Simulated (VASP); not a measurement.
# Ge3As2 (C2/m) in VASP: single point with PBE

Aim: the single point of Ge3As2 with PBE.

All numbers are computed with VASP 6.6.1; they aren't measurements. Logs are shortened: lines on timing, memory, paths and dates and some standing lists are left out, and cuts for length are marked.

### Step 1. The cell of the first run

It takes space group C2/m (No. 12, monoclinic). The conventional cell has a = 5.451 Å, b = 8.994 Å, c = 5.355 Å, α = 90.00°, β = 105.83°, γ = 90.00°. Within 3.5 Å of Ge (site symmetry -1) lie 4 Ge at 2.63 to 2.73 Å and 4 As at 2.85 to 3.48 Å. Ge (site symmetry 2/m) has 4 Ge at 2.63 Å and 4 As at 2.94 Å within 3.5 Å. As (site symmetry 2) has 1 As at 2.43 Å and 4 Ge at 2.85 to 2.94 Å within 3.2 Å.

The cell was generated, and may not be a known phase.

### Step 2. Single point, PBE

The input, INCAR:

```
  PREC = Accurate
  ENCUT = 500
  EDIFF = 1E-6
  ISMEAR = 0
  SIGMA = 0.2
  LREAL = F
  LASPH = T
  NELM = 120
  ALGO = Normal
  ISIF = 2
  LWAVE = F
  LCHARG = F
  GGA = PE
  NBANDS = 34
  GGA_COMPAT = F
```

The input, KPOINTS:

```
Automatic mesh
0
Gamma
  4 4 3
```

The input, POSCAR:

```
Ge3As2
1.0
    2.6889565659     -4.4969958687     -0.4462701578
    2.6889565659      4.4969958687     -0.4462701578
   -3.0935424161      0.0000000000      5.7357025073
Ge As
3 2
Direct
    0.0000000000      0.5000000000      0.5000000000
    0.5000000000      0.0000000000      0.5000000000
    0.0000000000      0.0000000000      0.5000000000
    0.6353341585      0.3646658415      0.0000000000
    0.3646658415      0.6353341585      0.0000000000
```

Potentials or basis: VASP PAW PBE potentials, release 64 (Ge_d, As).

The run is started by

```bash
$ cat potpaw_PBE.64/Ge_d/POTCAR potpaw_PBE.64/As/POTCAR > POTCAR
$ mpirun -np 1 vasp_std > vasp.out
```

OUTCAR:

```text
PREC = Accurate
   ENCUT = 500
   EDIFF = 1E-6
   ISMEAR = 0
   LREAL = F
   LASPH = T
   NELM = 120
   ISIF = 2
   GGA = PE

 ion  position               nearest neighbor table
   1  0.000  0.500  0.500-   3 2.63   3 2.63   2 2.73   2 2.73   5 2.85   4 2.85
   2  0.500  0.000  0.500-   3 2.63   3 2.63   1 2.73   1 2.73   4 2.85   5 2.85
   3  0.000  0.000  0.500-   1 2.63   2 2.63   1 2.63   2 2.63
   4  0.635  0.365  0.000-   5 2.43   1 2.85   2 2.85
   5  0.365  0.635  0.000-   4 2.43   2 2.85   1 2.85

  Warning from LATTYP: Got some problem with cell dimensions!
  Tried to take original basis but could not verify dimensions!
  LATTYP: Found a base centered monoclinic cell.
 ALAT       =     5.4514748342
 B/A-ratio  =     1.6498272506
 C/A-ratio  =     0.9822780564
 COS(beta)  =    -0.2727615494

  Lattice vectors:

 A1 = (  -2.6889565659,   4.4969958687,   0.4462701578)
 A2 = (  -2.6889565659,  -4.4969958687,   0.4462701578)
 A3 = (   2.2843707157,   0.0000000000,   4.8431621917)

Analysis of symmetry for initial positions (statically):
=====================================================================
 Subroutine PRICEL returns:
 Original cell was already a primitive cell.

 Routine SETGRP: Setting up the symmetry group for a
 base centered monoclinic supercell.

 Subroutine GETGRP returns: Found  4 space group operations
 (whereof  4 operations were pure point group operations)
 out of a pool of  4 trial point group operations.

The static configuration has the point symmetry C_2h.

Analysis of symmetry for dynamics (positions and initial velocities):
=====================================================================
 Subroutine PRICEL returns:
 Original cell was already a primitive cell.

 Routine SETGRP: Setting up the symmetry group for a
 base centered monoclinic supercell.

 Subroutine GETGRP returns: Found  4 space group operations
 (whereof  4 operations were pure point group operations)
 out of a pool of  4 trial point group operations.

The dynamic configuration has the point symmetry C_2h.

 Subroutine INISYM returns: Found  4 space group operations
 (whereof  4 operations are pure point group operations),
 and found     1 'primitive' translations

----------------------------------------------------------------------------------------

                                     Primitive cell

  volume of cell :     126.2981

  direct lattice vectors                    reciprocal lattice vectors
     2.688956566 -4.496995869 -0.446270158     0.204226556 -0.111185337  0.110149282
     2.688956566  4.496995869 -0.446270158     0.204226556  0.111185337  0.110149282
    -3.093542416  0.000000000  5.735702507     0.031779967  0.000000000  0.191487036

  length of vectors
     5.258575502  5.258575502  6.516769747     0.257300465  0.257300465  0.194106289

  position of ions in fractional coordinates (direct lattice)
     0.000000000  0.500000000  0.500000000
     0.500000000  0.000000000  0.500000000
     0.000000000  0.000000000  0.500000000
     0.635334159  0.364665841  0.000000000
     0.364665841  0.635334159  0.000000000

  ion indices of the primitive-cell ions
   primitive index   ion index
                 1           1
                 2           2
                 3           3
                 4           4
                 5           5

----------------------------------------------------------------------------------------

 KPOINTS: Automatic mesh

Automatic generation of k-mesh.
 Grid dimensions read from file:
 generate k-points for:    4    4    3

 Generating k-lattice:

  Cartesian coordinates                     Fractional coordinates (reciprocal lattice)
     0.051056639 -0.027796334  0.027537320     0.250000000  0.000000000  0.000000000
     0.051056639  0.027796334  0.027537320     0.000000000  0.250000000  0.000000000
     0.010593322  0.000000000  0.063829012    -0.000000000 -0.000000000  0.333333333

  Length of vectors
     0.064325116  0.064325116  0.064702096

  Shift w.r.t. Gamma in fractional coordinates (k-lattice)
     0.000000000  0.000000000  0.000000000

 Subroutine IBZKPT returns following result:
 ===========================================

 Found     17 irreducible k-points:

 Following reciprocal coordinates:
            Coordinates               Weight
  0.000000  0.000000  0.000000      1.000000
  0.250000 -0.000000 -0.000000      4.000000
  0.500000 -0.000000 -0.000000      2.000000
  0.250000  0.250000 -0.000000      2.000000
  0.500000  0.250000 -0.000000      4.000000
 -0.250000  0.250000  0.000000      2.000000
[... 9 lines left out ...]
 -0.250000  0.500000  0.333333      4.000000
 -0.250000 -0.250000  0.333333      2.000000
   k-points           NKPTS =     17   k-points in BZ     NKDIM =     17   number of bands    NBANDS=     34
   number of dos      NEDOS =    301   number of ions     NIONS =      5
   total plane-waves  NPLWV =  76800
   dimension x,y,z NGX =    40 NGY =   40 NGZ =   48
   dimension x,y,z NGXF=    80 NGYF=   80 NGZF=   96
   ions per type =               3   2
   NGX,Y,Z   is equivalent  to a cutoff of  12.65, 12.65, 12.25 a.u.
   NGXF,Y,Z  is equivalent  to a cutoff of  25.29, 25.29, 24.49 a.u.
 SYSTEM =  unknown system
   PREC   = accura    normal or accurate (medium, high low for compatibility)
   ISTART =      0    job   : 0-new  1-cont  2-samecut
   ICHARG =      2    charge: 1-file 2-atom 10-const
   ISPIN  =      1    spin polarized calculation?
   LNONCOLLINEAR =      F non collinear calculations
   LSORBIT =      F    spin-orbit coupling
   LASPH  =      T    aspherical Exc in radial PAW
   ENCUT  =  500.0 eV  36.75 Ry    6.06 a.u.   9.59  9.59 11.88*2*pi/ulx,y,z
   NELM   =    120;   NELMIN=  2; NELMDL= -5     # of ELM steps
   EDIFF  = 0.1E-05   stopping-criterion for ELM
   LREAL  =      F    real-space projection
   EDIFFG = 0.1E-04   stopping-criterion for IOM
   NSW    =      0    number of steps for IOM
   IBRION =     -1    ionic relax: 0-MD 1-quasi-New 2-CG
   NFREE  =      0    steps in history (QN), initial steepest desc. (CG)
   ISIF   =      2    stress and relaxation
   ISYM   =      2    0-nonsym 1-usesym 2-fastsym
   POTIM  = 0.5000    time-step for ionic-motion
   TEBEG  =    0.0;   TEEND  =   0.0 temperature during run
   PSTRESS=    0.0 pullay stress
   NELECT =      52.0000    total number of electrons
   NUPDOWN=      -1.0000    fix difference up-down
   EMIN   =  10.00;   EMAX   =-10.00  energy-range for DOS
   EFERMI =   0.00;   METHOD = LEGACY
   ISMEAR =     0;   SIGMA  =   0.20  broadening in eV -4-tet -1-fermi 0-gaus
   EFERMI_NEDOS =   21; number of points for ismear=-14 and -15
   IALGO  =     38    algorithm
   IMIX   =      4    mixing-type and parameters
     AMIX     =   0.40;   BMIX     =  1.00
     AMIX_MAG =   1.60;   BMIX_MAG =  1.00
  volume/ion in A,a.u.               =      25.26       170.46
  Fermi-wavevector in a.u.,A,eV,Ry     =   1.217896  2.301490 20.181133  1.483271
  Thomas-Fermi vector in A             =   2.353201
   LORBIT       =      0    0 simple, 1 ext, 2 COOP (PROOUT), +10 PAW based schemes
   GGA     = PE    functional components
   LHFCALC =     F    Hartree Fock is set to
   AEXX    =    0.0000 exact exchange contribution
   IVDW    =     0    specifies the selected vdW correction
   LEPSILON=     F    determine dielectric tensor
   LRPA    =     F    only Hartree local field effects (RPA)
 non-spin polarized calculation
 Gauss-broadening in eV      SIGMA  =   0.20
  energy-cutoff  :      500.00
  volume of cell :      126.30
 maximum number of plane-waves:      3225
 NGX is ok and might be reduce to    40

 number of electron      52.0000006 magnetization

 Free energy of the ion-electron system (eV)
  ---------------------------------------------------
  ext. energy  EPLUGINS =         0.00000000
  ---------------------------------------------------
  free energy    TOTEN  =       -20.87549397 eV

  energy without entropy =      -20.85095073  energy(sigma->0) =      -20.86322235

 E-fermi :   3.6340     XC(G=0):  -9.2906

 val. band max:        3.5436605151   @ k =   0.2500   0.2500   0.3333
 cond. band min:       3.7114762391   @ k =  -0.2500   0.2500   0.3333
 fundamental gap:      0.1678157240
 Fermi energy:         3.6340025279

 k-point     1 :       0.0000    0.0000    0.0000
  band No.  band energies     occupation
      1     -21.1184      2.00000
      2     -21.0826      2.00000
      3     -21.0438      2.00000
      4     -21.0140      2.00000
      5     -21.0044      2.00000
      6     -20.9202      2.00000
[... 26 lines left out ...]
     33       9.1258      0.00000
     34       9.7388      0.00000

 k-point     2 :       0.2500   -0.0000   -0.0000
  band No.  band energies     occupation
      1     -21.1053      2.00000
      2     -21.0651      2.00000
      3     -21.0346      2.00000
      4     -21.0111      2.00000
      5     -20.9951      2.00000
      6     -20.9015      2.00000
[... 26 lines left out ...]
     33       8.4609      0.00000
     34       9.0831      0.00000

 k-point     3 :       0.5000   -0.0000   -0.0000
  band No.  band energies     occupation
      1     -21.0980      2.00000
      2     -21.0466      2.00000
      3     -21.0128      2.00000
      4     -21.0064      2.00000
      5     -20.9813      2.00000
      6     -20.8889      2.00000
[... 26 lines left out ...]
     33       7.8161      0.00000
     34       8.8015      0.00000
[... 445 lines left out ...]
 k-point    16 :      -0.2500    0.5000    0.3333
  band No.  band energies     occupation
      1     -21.0727      2.00000
      2     -21.0404      2.00000
      3     -21.0069      2.00000
      4     -21.0030      2.00000
      5     -20.9765      2.00000
      6     -20.9186      2.00000
[... 26 lines left out ...]
     33       7.9928      0.00000
     34       8.8455      0.00000

 k-point    17 :      -0.2500   -0.2500    0.3333
  band No.  band energies     occupation
      1     -21.0825      2.00000
      2     -21.0559      2.00000
      3     -21.0258      2.00000
      4     -21.0091      2.00000
      5     -20.9840      2.00000
      6     -20.8732      2.00000
[... 26 lines left out ...]
     33       8.8592      0.00000
     34       9.6362      0.00000

------------------------ aborting loop because EDIFF is reached ----------------------------------------

  FORCE on cell =-STRESS in cart. coord.  units (eV):
  Direction    XX          YY          ZZ          XY          YZ          ZX
  --------------------------------------------------------------------------------------
  -------------------------------------------------------------------------------------
  Total       -0.1080195      0.3660360     -0.0477965      0.0000000      0.0000000     -0.1656376
  in kB       -1.3703011      4.6434153     -0.6063308      0.0000000      0.0000000     -2.1012256
  external PRESSURE =       0.8889278 kB  Pullay stress =       0.0000000 kB

 VOLUME and BASIS-vectors are now :
 -----------------------------------------------------------------------------
  energy-cutoff  :      500.00
  volume of cell :      126.30
      direct lattice vectors                 reciprocal lattice vectors
     2.688956566 -4.496995869 -0.446270158     0.204226556 -0.111185337  0.110149282
     2.688956566  4.496995869 -0.446270158     0.204226556  0.111185337  0.110149282
    -3.093542416  0.000000000  5.735702507     0.031779967  0.000000000  0.191487036

 POSITION                                       TOTAL-FORCE (eV/Angst)
 -----------------------------------------------------------------------------------
     -0.20229      2.24850      2.64472        -0.000000      0.000000     -0.000000
     -0.20229     -2.24850      2.64472        -0.000000      0.000000     -0.000000
     -1.54677      0.00000      2.86785        -0.000000      0.000000     -0.000000
      2.68896     -1.21719     -0.44627         0.000000      0.013118      0.000000
      2.68896      1.21719     -0.44627        -0.000000     -0.013118     -0.000000
 -----------------------------------------------------------------------------------
    total drift:                               -0.000000      0.000000     -0.000000

  FREE ENERGIE OF THE ION-ELECTRON SYSTEM (eV)
  ---------------------------------------------------
  free  energy   TOTEN  =       -20.8754939707 eV

  energy  without entropy=      -20.8509507325  energy(sigma->0) =      -20.86322235
```

Run time: 79 s. Hardware: 1 thread of Intel Xeon (Emerald Rapids), shared host; peak memory 0.29 GiB.

Results:

| Item | Value |
| --- | --- |
| Free energy | -20.8755 eV |
| Pressure | 0.1 GPa |
| Largest force | 0.013 eV/Å |
| Band gap on the k mesh | zero (bands 26 and 27 overlap by 1.69 eV) |

Forces on the atoms (eV/Å):
```
Ge   0.000  0.000  0.000
Ge   0.000  0.000  0.000
Ge   0.000  0.000  0.000
As   0.000  0.013  0.000
As   0.000 -0.013  0.000
```

Caveat: the k points lie up to 0.40 Å⁻¹ apart, too coarse for converged energies and pressures of a metal.

The gap in the log of VASP goes by the Fermi energy; the results here count the filled bands.